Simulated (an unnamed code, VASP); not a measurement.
Zr in VASP and in the unnamed code

The input INCAR:

```
SYSTEM = Zr
PREC     = Accurate       ! precision mode
ENCUT    = 520            ! plane-wave cutoff, eV
EDIFF    = 1E-6           ! SCF threshold, eV
ISMEAR   = -1             ! smearing method
SIGMA    = 0.1            ! smearing width, eV
LREAL    = .FALSE.        ! projectors in reciprocal space
LASPH    = .TRUE.         ! aspherical terms in the spheres
NELM     = 100            ! most SCF steps
ALGO     = Normal         ! electronic algorithm
ISIF     = 2              ! what is computed and relaxed
LWAVE    = .FALSE.        ! write WAVECAR
LCHARG   = .TRUE.         ! write CHGCAR
GGA      = RP             ! functional
LELF     = .TRUE.         ! ELF
LVHAR    = .TRUE.       
NBANDS   = 19             ! bands
```

KPOINTS

```
regular mesh
0
G
  13 13 7
  0 0 0
```

File POSCAR:

```
Zr
1.0
   -1.8456144968      2.2480493711      1.6480701314
    2.2480493711     -1.8456144968      1.6480701314
    3.7268890188      3.7268890188     -0.9110099221
Zr
2
Direct
    0.0416033148      0.9583966852      1.0000000000
    0.7083966852      0.2916033148      0.5000000000
```

Input for the unnamed code:

```yaml
crystal:
  lattice:
    - [-1.8456144968, 2.2480493711, 1.6480701314]
    - [2.2480493711, -1.8456144968, 1.6480701314]
    - [3.7268890188, 3.7268890188, -0.9110099221]
  atoms:
    - { symbol: Zr, position: [0.0416033148, 0.9583966852, 1.0] }
    - { symbol: Zr, position: [0.7083966852, 0.2916033148, 0.5] }
hamiltonian:
  xc: rpbe
  pseudopotentials:
    kind: paw
    paw:
      Zr: "pseudopotentials/Zr.paw"
basis:
  ecutwfc: 420
  fft_grid_basis: typed
kpoints:
  mp_grid: { grid: [13, 13, 7], shift: [0, 0, 0] }
magnetization:
  spin_polarized: false
scf:
  occupations: { method: fermi_dirac, width: 0.1 }
  lower_state_search: "off"
output:
  stress: true
```

Alike in both runs: task single point; functional RPBE; k mesh 13 × 13 × 7; occupations fermi-dirac, width 0.1 eV; no spin polarisation.

|  | VASP | unnamed code |
| --- | --- | --- |
| version | VASP 6.6.1 | unnamed code |
| potentials or method | VASP PAW PBE potentials, release 64 (Zr_sv) | plane waves (420 eV) with PAW, scalar-relativistic |
| plane-wave cutoff (eV) | 520 | 420 |
| valence electrons in the cell | 24 | 24 |

```csv
,VASP,unnamed code,unnamed code less VASP
pressure (GPa),-6.0,-6.0,+0.01
"traceless stress, the component that is largest in VASP (GPa)",-0.16,-0.15,+0.002
```

VASP's potentials were made for PBE, not for RPBE.

Time and hardware:

|  | VASP | unnamed code |
| --- | --- | --- |
| wall time | not given | 2.9 s |
| run on | 1 core | 2 threads |
| processor | Intel Xeon 8259CL | Intel Xeon 6975P-C (Granite Rapids) |
| launch command | `mpirun -np 1 vasp_std > vasp.out` | not recorded |

Each time is that of a single run on a host shared with other jobs, which can slow it. A time includes anything else that the run computed. The unnamed code was a development build.
